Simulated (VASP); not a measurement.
Runs of VASP 6.6.1 on Al. The structure is that of space group Fm-3m (No. 225), or close to it. The cells are those of the table. 

| task | level | cell | gap on the mesh (eV) | pressure (GPa) | relaxed volume (Å³/atom) |
| --- | --- | --- | --- | --- | --- |
| relaxation of cell and atoms | PBEsol | relaxed from a = 2.864 Å, angles 60.0°, 1 atom | none | 0.0 | 16.19 |
| relaxation of cell and atoms | PBE+D4 | relaxed from a = 2.864 Å, angles 60.0°, 1 atom | none | 0.0 | (a) |
| single point | PBEsol | a = 2.839 Å, angles 60.0°, 1 atom | none | 0.0 | - |
| single point | PBE+D4 | a = 2.819 Å, angles 60.0°, 1 atom | none | 0.0 | - |

Alike in all rows: potentials or basis VASP PAW PBE potentials, release 64 (Al); no spin polarisation; k mesh 14 × 14 × 14; cutoff (eV) 500; smearing fermi-dirac 0.15 eV.

**Question.** Fill in the values left out.

**Answer.** (a) 15.83.

Caveats: the PAW data sets were made with another functional, which shifts forces and pressure a little (at least some runs).

A gap of «none» marks levels without a gap at the run's occupations.

Wall-clock times: PBEsol single point, 4.3 s; PBEsol cell relaxation, 5.9 s; PBE+D4 single point, 10 s; PBE+D4 cell relaxation, 17 s. They ran on one MPI rank of AMD EPYC (Zen 3) or Intel Xeon 8481C. Launch command: `mpirun -np 1 vasp_std > vasp.out`. This isn't a like-for-like benchmark. The hosts were shared, so the times are rough.
